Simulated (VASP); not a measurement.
# BaTiO3 (P4mm) in VASP: single point with PBE

Aim: the single point of BaTiO3 with PBE.

All numbers are computed with VASP 6.6.1; they aren't measurements. Logs are shortened: lines on timing, memory, paths and dates and some standing lists are left out, and cuts for length are marked.

## (1) The cell of the first run

The structure is tetragonal, space group P4mm (No. 99). Conventional cell: a = 4.000 Å, b = 4.000 Å, c = 4.018 Å, α = 90.00°, β = 90.00°, γ = 90.00°. Within 3.7 Å of Ba (site symmetry 4mm) lie 12 O at 2.79 to 2.88 Å and 8 Ti at 3.45 to 3.49 Å. Ti (site symmetry 4mm) has 6 O at 1.89 to 2.13 Å within 2.5 Å. O (site symmetry 4mm) has 2 Ti at 1.89 to 2.13 Å within 2.5 Å. O (site symmetry 2mm) has 2 Ti at 2.00 Å and 4 Ba at 2.79 to 2.88 Å and 8 O at 2.83 to 2.84 Å within 2.9 Å.

## (2) Single point, PBE

File INCAR:

```
  PREC = Accurate
  ENCUT = 520
  EDIFF = 1E-6
  ISMEAR = 0
  SIGMA = 0.05
  LREAL = Auto
  LASPH = T
  NELM = 100
  ALGO = Normal
  ISIF = 2
  LWAVE = F
  LCHARG = T
  GGA = PE
  LELF = T
  LVHAR = T
  NBANDS = 186
```

File KPOINTS:

```
Automatic mesh
0
Gamma
  2 2 2
```

File POSCAR:

```
BaTiO3
1.0
    7.9996000000      0.0000000000      0.0000000000
    0.0000000000      7.9996000000      0.0000000000
    0.0000000000      0.0000000000      8.0360000000
Ba Ti O
8 8 24
Direct
    0.0000000000      0.0000000000      0.0000000000
    0.0000000000      0.0000000000      0.5000000000
    0.0000000000      0.5000000000      0.0000000000
    0.0000000000      0.5000000000      0.5000000000
    0.5000000000      0.0000000000      0.0000000000
    0.5000000000      0.0000000000      0.5000000000
    0.5000000000      0.5000000000      0.0000000000
    0.5000000000      0.5000000000      0.5000000000
    0.2500000000      0.2500000000      0.2450000000
    0.2500000000      0.2500000000      0.7450000000
    0.2500000000      0.7500000000      0.2450000000
    0.2500000000      0.7500000000      0.7450000000
    0.7500000000      0.2500000000      0.2450000000
    0.7500000000      0.2500000000      0.7450000000
    0.7500000000      0.7500000000      0.2450000000
    0.7500000000      0.7500000000      0.7450000000
    0.2500000000      0.2500000000      0.0095000000
    0.2500000000      0.2500000000      0.5095000000
    0.2500000000      0.7500000000      0.0095000000
    0.2500000000      0.7500000000      0.5095000000
    0.7500000000      0.2500000000      0.0095000000
    0.7500000000      0.2500000000      0.5095000000
    0.7500000000      0.7500000000      0.0095000000
    0.7500000000      0.7500000000      0.5095000000
    0.2500000000      0.0000000000      0.2585000000
    0.2500000000      0.0000000000      0.7585000000
    0.2500000000      0.5000000000      0.2585000000
    0.2500000000      0.5000000000      0.7585000000
    0.7500000000      0.0000000000      0.2585000000
    0.7500000000      0.0000000000      0.7585000000
    0.7500000000      0.5000000000      0.2585000000
    0.7500000000      0.5000000000      0.7585000000
    0.0000000000      0.2500000000      0.2585000000
    0.0000000000      0.2500000000      0.7585000000
    0.0000000000      0.7500000000      0.2585000000
    0.0000000000      0.7500000000      0.7585000000
    0.5000000000      0.2500000000      0.2585000000
    0.5000000000      0.2500000000      0.7585000000
    0.5000000000      0.7500000000      0.2585000000
    0.5000000000      0.7500000000      0.7585000000
```

Potentials or basis: VASP PAW PBE potentials, release 64 (Ba_sv, Ti_sv, O).

Started as:

```bash
cat potpaw_PBE.64/Ba_sv/POTCAR potpaw_PBE.64/Ti_sv/POTCAR potpaw_PBE.64/O/POTCAR > POTCAR
mpirun -np 1 vasp_std > vasp.out
```

OUTCAR:

```text
PREC = Accurate
   ENCUT = 520
   EDIFF = 1E-6
   ISMEAR = 0
   LREAL = Auto
   LASPH = T
   NELM = 100
   ISIF = 2
   GGA = PE

 ion  position               nearest neighbor table
   1  0.000  0.000  0.000-  26 2.79  30 2.79  34 2.79  36 2.79  17 2.83  19 2.83  21 2.83  23 2.83
                            33 2.88  29 2.88  35 2.88  25 2.88   9 3.45  11 3.45  13 3.45  15 3.45
   2  0.000  0.000  0.500-  25 2.79  29 2.79  33 2.79  35 2.79  18 2.83  20 2.83  22 2.83  24 2.83
                            26 2.88  34 2.88  30 2.88  36 2.88  10 3.45  12 3.45  14 3.45  16 3.45
   3  0.000  0.500  0.000-  28 2.79  32 2.79  34 2.79  36 2.79  17 2.83  19 2.83  21 2.83  23 2.83
                            33 2.88  31 2.88  35 2.88  27 2.88   9 3.45  11 3.45  13 3.45  15 3.45
   4  0.000  0.500  0.500-  27 2.79  31 2.79  33 2.79  35 2.79  18 2.83  20 2.83  22 2.83  24 2.83
                            28 2.88  34 2.88  32 2.88  36 2.88  10 3.45  12 3.45  14 3.45  16 3.45
   5  0.500  0.000  0.000-  26 2.79  30 2.79  38 2.79  40 2.79  17 2.83  19 2.83  21 2.83  23 2.83
                            37 2.88  29 2.88  39 2.88  25 2.88   9 3.45  11 3.45  13 3.45  15 3.45
   6  0.500  0.000  0.500-  25 2.79  29 2.79  37 2.79  39 2.79  18 2.83  20 2.83  22 2.83  24 2.83
                            26 2.88  38 2.88  30 2.88  40 2.88  10 3.45  12 3.45  14 3.45  16 3.45
   7  0.500  0.500  0.000-  28 2.79  32 2.79  38 2.79  40 2.79  17 2.83  19 2.83  21 2.83  23 2.83
                            37 2.88  31 2.88  39 2.88  27 2.88   9 3.45  11 3.45  13 3.45  15 3.45
   8  0.500  0.500  0.500-  27 2.79  31 2.79  37 2.79  39 2.79  18 2.83  20 2.83  22 2.83  24 2.83
                            28 2.88  38 2.88  32 2.88  40 2.88  10 3.45  12 3.45  14 3.45  16 3.45
   9  0.250  0.250  0.245-  17 1.89  25 2.00  27 2.00  33 2.00  37 2.00  18 2.13   5 3.45   7 3.45
                             1 3.45   3 3.45   4 3.49   8 3.49   2 3.49   6 3.49
  10  0.250  0.250  0.745-  18 1.89  26 2.00  28 2.00  34 2.00  38 2.00  17 2.13   6 3.45   8 3.45
                             2 3.45   4 3.45   7 3.49   1 3.49   5 3.49   3 3.49
  11  0.250  0.750  0.245-  19 1.89  25 2.00  27 2.00  35 2.00  39 2.00  20 2.13   5 3.45   7 3.45
                             1 3.45   3 3.45   4 3.49   8 3.49   2 3.49   6 3.49
[... 32 lines left out ...]
  39  0.500  0.750  0.258-  11 2.00  15 2.00   6 2.79   8 2.79   7 2.88   5 2.88
  40  0.500  0.750  0.758-  12 2.00  16 2.00   5 2.79   7 2.79   6 2.88   8 2.88

  LATTYP: Found a simple tetragonal cell.
 ALAT       =     7.9996000000
 C/A-ratio  =     1.0045502275

  Lattice vectors:

 A1 = (   7.9996000000,   0.0000000000,   0.0000000000)
 A2 = (   0.0000000000,   7.9996000000,   0.0000000000)
 A3 = (   0.0000000000,   0.0000000000,   8.0360000000)

Analysis of symmetry for initial positions (statically):
=====================================================================
 Subroutine PRICEL returns following result:

  LATTYP: Found a simple tetragonal cell.
 ALAT       =     3.9998000000
 C/A-ratio  =     1.0045502275

  Lattice vectors:

 A1 = (   3.9998000000,   0.0000000000,   0.0000000000)
 A2 = (   0.0000000000,   3.9998000000,   0.0000000000)
 A3 = (   0.0000000000,   0.0000000000,   4.0180000000)

   8 primitive cells build up your supercell.

 Routine SETGRP: Setting up the symmetry group for a
 simple tetragonal supercell.

 Subroutine GETGRP returns: Found  8 space group operations
 (whereof  8 operations were pure point group operations)
 out of a pool of 16 trial point group operations.

The static configuration has the point symmetry C_4v.

Analysis of symmetry for dynamics (positions and initial velocities):
=====================================================================
 Subroutine PRICEL returns following result:

  LATTYP: Found a simple tetragonal cell.
 ALAT       =     3.9998000000
 C/A-ratio  =     1.0045502275

  Lattice vectors:

 A1 = (   3.9998000000,   0.0000000000,   0.0000000000)
 A2 = (   0.0000000000,   3.9998000000,   0.0000000000)
 A3 = (   0.0000000000,   0.0000000000,   4.0180000000)

   8 primitive cells build up your supercell.

 Routine SETGRP: Setting up the symmetry group for a
 simple tetragonal supercell.

 Subroutine GETGRP returns: Found  8 space group operations
 (whereof  8 operations were pure point group operations)
 out of a pool of 16 trial point group operations.

The dynamic configuration has the point symmetry C_4v.

 Subroutine INISYM returns: Found  8 space group operations
 (whereof  8 operations are pure point group operations),
 and found     8 'primitive' translations

----------------------------------------------------------------------------------------

                                     Primitive cell

  volume of cell :      64.2816

  direct lattice vectors                    reciprocal lattice vectors
     3.999800000  0.000000000  0.000000000     0.250012501  0.000000000  0.000000000
     0.000000000  3.999800000  0.000000000     0.000000000  0.250012501  0.000000000
     0.000000000  0.000000000  4.018000000     0.000000000  0.000000000  0.248880040

  length of vectors
     3.999800000  3.999800000  4.018000000     0.250012501  0.250012501  0.248880040

  position of ions in fractional coordinates (direct lattice)
     0.000000000  0.000000000  0.000000000
     0.500000000  0.500000000  0.490000000
     0.500000000  0.500000000  0.019000000
     0.500000000  0.000000000  0.517000000
     0.000000000  0.500000000  0.517000000

  ion indices of the primitive-cell ions
   primitive index   ion index
                 1           1
                 2           9
                 3          17
                 4          26
                 5          34

----------------------------------------------------------------------------------------

 KPOINTS: Automatic mesh

Automatic generation of k-mesh.
 Grid dimensions read from file:
 generate k-points for:    2    2    2

 Generating k-lattice:

  Cartesian coordinates                     Fractional coordinates (reciprocal lattice)
     0.062503125  0.000000000  0.000000000     0.500000000  0.000000000  0.000000000
     0.000000000  0.062503125  0.000000000     0.000000000  0.500000000  0.000000000
     0.000000000  0.000000000  0.062220010     0.000000000  0.000000000  0.500000000

  Length of vectors
     0.062503125  0.062503125  0.062220010

  Shift w.r.t. Gamma in fractional coordinates (k-lattice)
     0.000000000  0.000000000  0.000000000

 Subroutine IBZKPT returns following result:
 ===========================================

 Found      6 irreducible k-points:

 Following reciprocal coordinates:
            Coordinates               Weight
  0.000000  0.000000  0.000000      1.000000
  0.500000  0.000000  0.000000      2.000000
  0.500000  0.500000  0.000000      1.000000
  0.000000  0.000000  0.500000      1.000000
  0.500000  0.000000  0.500000      2.000000
  0.500000  0.500000  0.500000      1.000000
   k-points           NKPTS =      6   k-points in BZ     NKDIM =      6   number of bands    NBANDS=    186
   number of dos      NEDOS =    301   number of ions     NIONS =     40
   total plane-waves  NPLWV = 216000
   dimension x,y,z NGX =    60 NGY =   60 NGZ =   60
   dimension x,y,z NGXF=   120 NGYF=  120 NGZF=  120
   ions per type =               8   8  24
   NGX,Y,Z   is equivalent  to a cutoff of  12.47, 12.47, 12.41 a.u.
   NGXF,Y,Z  is equivalent  to a cutoff of  24.94, 24.94, 24.83 a.u.
 SYSTEM =  unknown system
   PREC   = accura    normal or accurate (medium, high low for compatibility)
   ISTART =      0    job   : 0-new  1-cont  2-samecut
   ICHARG =      2    charge: 1-file 2-atom 10-const
   ISPIN  =      1    spin polarized calculation?
   LNONCOLLINEAR =      F non collinear calculations
   LSORBIT =      F    spin-orbit coupling
   LASPH  =      T    aspherical Exc in radial PAW
   ENCUT  =  520.0 eV  38.22 Ry    6.18 a.u.  14.87 14.87 14.94*2*pi/ulx,y,z
   NELM   =    100;   NELMIN=  2; NELMDL= -5     # of ELM steps
   EDIFF  = 0.1E-05   stopping-criterion for ELM
   LREAL  =      T    real-space projection
   EDIFFG = 0.1E-04   stopping-criterion for IOM
   NSW    =      0    number of steps for IOM
   IBRION =     -1    ionic relax: 0-MD 1-quasi-New 2-CG
   NFREE  =      0    steps in history (QN), initial steepest desc. (CG)
   ISIF   =      2    stress and relaxation
   ISYM   =      2    0-nonsym 1-usesym 2-fastsym
   POTIM  = 0.5000    time-step for ionic-motion
   TEBEG  =    0.0;   TEEND  =   0.0 temperature during run
   PSTRESS=    0.0 pullay stress
   NELECT =     320.0000    total number of electrons
   NUPDOWN=      -1.0000    fix difference up-down
   EMIN   =  10.00;   EMAX   =-10.00  energy-range for DOS
   EFERMI =   0.00;   METHOD = LEGACY
   ISMEAR =     0;   SIGMA  =   0.05  broadening in eV -4-tet -1-fermi 0-gaus
   EFERMI_NEDOS =   21; number of points for ismear=-14 and -15
   IALGO  =     38    algorithm
   IMIX   =      4    mixing-type and parameters
     AMIX     =   0.40;   BMIX     =  1.00
     AMIX_MAG =   1.60;   BMIX_MAG =  1.00
  volume/ion in A,a.u.               =      12.86        86.76
  Fermi-wavevector in a.u.,A,eV,Ry     =   1.397653  2.641181 26.578078  1.953434
  Thomas-Fermi vector in A             =   2.520888
   LORBIT       =      0    0 simple, 1 ext, 2 COOP (PROOUT), +10 PAW based schemes
   GGA     = PE    functional components
   LHFCALC =     F    Hartree Fock is set to
   AEXX    =    0.0000 exact exchange contribution
   IVDW    =     0    specifies the selected vdW correction
   LEPSILON=     F    determine dielectric tensor
   LRPA    =     F    only Hartree local field effects (RPA)
 non-spin polarized calculation
 Gauss-broadening in eV      SIGMA  =   0.05
  energy-cutoff  :      520.00
  volume of cell :      514.25
 maximum number of plane-waves:     13869
 NGX is ok and might be reduce to    60

 number of electron     319.9999820 magnetization

 Free energy of the ion-electron system (eV)
  ---------------------------------------------------
  ext. energy  EPLUGINS =         0.00000000
  ---------------------------------------------------
  free energy    TOTEN  =      -319.79399985 eV

  energy without entropy =     -319.79399985  energy(sigma->0) =     -319.79399985

 E-fermi :   4.1973     XC(G=0): -11.2423

 val. band max:        3.8497835911   @ k =   0.0000   0.0000   0.0000
 cond. band min:       5.6114065930   @ k =   0.0000   0.0000   0.0000
 fundamental gap:      1.7616230019
 Fermi energy:         4.1972665134

 k-point     1 :       0.0000    0.0000    0.0000
  band No.  band energies     occupation
      1     -52.7644      2.00000
      2     -52.7634      2.00000
      3     -52.7633      2.00000
      4     -52.7633      2.00000
      5     -52.7624      2.00000
      6     -52.7624      2.00000
[... 1039 lines left out ...]
    171       7.0358      0.00000
    172       7.0358      0.00000
 [bands above 172 left out]

------------------------ aborting loop because EDIFF is reached ----------------------------------------

  FORCE on cell =-STRESS in cart. coord.  units (eV):
  Direction    XX          YY          ZZ          XY          YZ          ZX
  --------------------------------------------------------------------------------------
  -------------------------------------------------------------------------------------
  Total       12.3209588     12.3209588     15.6226267      0.0000000      0.0000000      0.0000000
  in kB       38.3865088     38.3865088     48.6730057      0.0000000      0.0000000      0.0000000
  external PRESSURE =      41.8153411 kB  Pullay stress =       0.0000000 kB

 VOLUME and BASIS-vectors are now :
 -----------------------------------------------------------------------------
  energy-cutoff  :      520.00
  volume of cell :      514.25
      direct lattice vectors                 reciprocal lattice vectors
     7.999600000  0.000000000  0.000000000     0.125006250  0.000000000  0.000000000
     0.000000000  7.999600000  0.000000000     0.000000000  0.125006250  0.000000000
     0.000000000  0.000000000  8.036000000     0.000000000  0.000000000  0.124440020

 POSITION                                       TOTAL-FORCE (eV/Angst)
 -----------------------------------------------------------------------------------
      0.00000      0.00000      0.00000        -0.000000     -0.000000      0.074096
      0.00000      0.00000      4.01800        -0.000000     -0.000000      0.074096
      0.00000      3.99980      0.00000        -0.000000     -0.000000      0.074096
      0.00000      3.99980      4.01800        -0.000000     -0.000000      0.074096
      3.99980      0.00000      0.00000        -0.000000     -0.000000      0.074096
      3.99980      0.00000      4.01800        -0.000000     -0.000000      0.074096
[... 32 lines left out ...]
      3.99980      5.99970      2.07731        -0.000000     -0.000000     -0.088451
      3.99980      5.99970      6.09531         0.000000     -0.000000     -0.088451
 -----------------------------------------------------------------------------------
    total drift:                                0.000000     -0.000000     -0.093878

  FREE ENERGIE OF THE ION-ELECTRON SYSTEM (eV)
  ---------------------------------------------------
  free  energy   TOTEN  =      -319.7939998507 eV

  energy  without entropy=     -319.7939998507  energy(sigma->0) =     -319.79399985
```

Wall time 22 min (1 thread of Oxide Virtual Turin-like, shared host); peak memory 0.68 GiB.

Results:

| Quantity | Value |
| --- | --- |
| Free energy | -319.7940 eV |
| Pressure | 4.2 GPa |
| Largest force | 0.308 eV/Å |
| Band gap on the k mesh | 1.76 eV |

Forces on the atoms (eV/Å):
```
Ba   0.000  0.000  0.074
Ba   0.000  0.000  0.074
Ba   0.000  0.000  0.074
Ba   0.000  0.000  0.074
Ba   0.000  0.000  0.074
Ba   0.000  0.000  0.074
Ba   0.000  0.000  0.074
Ba   0.000  0.000  0.074
Ti   0.000  0.000 -0.205
Ti   0.000  0.000 -0.205
Ti   0.000  0.000 -0.205
Ti   0.000  0.000 -0.205
Ti   0.000  0.000 -0.205
Ti   0.000  0.000 -0.205
Ti   0.000  0.000 -0.205
Ti   0.000  0.000 -0.205
O    0.000  0.000  0.308
O    0.000  0.000  0.308
O    0.000  0.000  0.308
O    0.000  0.000  0.308
O    0.000  0.000  0.308
O    0.000  0.000  0.308
O    0.000  0.000  0.308
O    0.000  0.000  0.308
O    0.000  0.000 -0.088
O    0.000  0.000 -0.088
O    0.000  0.000 -0.088
O    0.000  0.000 -0.088
O    0.000  0.000 -0.088
O    0.000  0.000 -0.088
O    0.000  0.000 -0.088
O    0.000  0.000 -0.088
O    0.000  0.000 -0.088
O    0.000  0.000 -0.088
O    0.000  0.000 -0.088
O    0.000  0.000 -0.088
O    0.000  0.000 -0.088
O    0.000  0.000 -0.088
O    0.000  0.000 -0.088
O    0.000  0.000 -0.088
```

Stress tensor (GPa, compression positive):
```
3.84 0.00 0.00
0.00 3.84 0.00
0.00 0.00 4.87
```

Caveat: the cell stands under pressure; spin-orbit coupling is left out, which moves the levels of the heavy elements. A hybrid or GW would open this gap; PBE tends to underestimate it.
